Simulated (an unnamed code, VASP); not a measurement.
## Two plane-wave programs on AlN

```
Al N
1.0
    -3.11356    0.00000    0.00000
     0.00000    5.39284    0.00000
     1.55678   -2.69642   -4.98335
Al N
4 4
Direct
  0.00490 0.33017 0.99849
  0.50490 0.83017 0.99849
  0.24359 0.91832 0.49849
  0.74359 0.41832 0.49849
  0.80320 0.13639 0.61651
  0.30320 0.63639 0.61651
  0.06330 0.73011 0.11651
  0.56330 0.23011 0.11651
```

Change from the starting cell: mode 4 frozen in at -0.018 Å and mode 15 at -0.028 Å (largest displacements).

Alike in both runs: task single point; functional PBEsol; k mesh 8 × 8 × 8; occupations gaussian, width 0.05 eV; no spin polarisation.

```csv
,VASP,unnamed code
version,VASP 6.6.1,unnamed code
potentials or method,"VASP PAW PBE potentials, release 64 (Al, N)","scalar-relativistic, plane waves, PAW"
plane-wave cutoff (eV),520,520
valence electrons in the cell,32,32
```

|  | VASP | unnamed code | unnamed code less VASP |
| --- | --- | --- | --- |
| gap on the k mesh at the Fermi level (eV) | 4.10 | 4.09 | -0.016 |
| least direct gap on the mesh (eV) | 4.10 | 4.09 | -0.016 |
| pressure (GPa) | 0.2 | 0.2 | -0.02 |
| traceless stress, the component that is largest in VASP (GPa) | 3.13 | 3.08 | -0.044 |
| rms of the force components (eV/Å) | 0.318 | 0.315 | -0.0028 |

VASP's potentials were made for PBE, not for PBEsol, and the unnamed code warns of the same on its side. Atom by atom the forces differ by 0.003 eV/Å (rms over components).

Cost of the runs:

|  | VASP | unnamed code |
| --- | --- | --- |
| wall time | not given | 21 s |
| run on | 1 core | 2 threads |
| processor | Intel Xeon 6975P-C (Granite Rapids) | Arm Neoverse V1 |
| launch command | `mpirun -np 1 vasp_std > vasp.out` | `dft run input.yaml --threads 2 --pin off --max-ram 4096MiB --backend cpu --events-out ev --progress --plain --runs-dir out` |

Each time is that of a single run on a shared host, so it is rough. A run may also have computed things that aren't shown. The unnamed code was a development build.
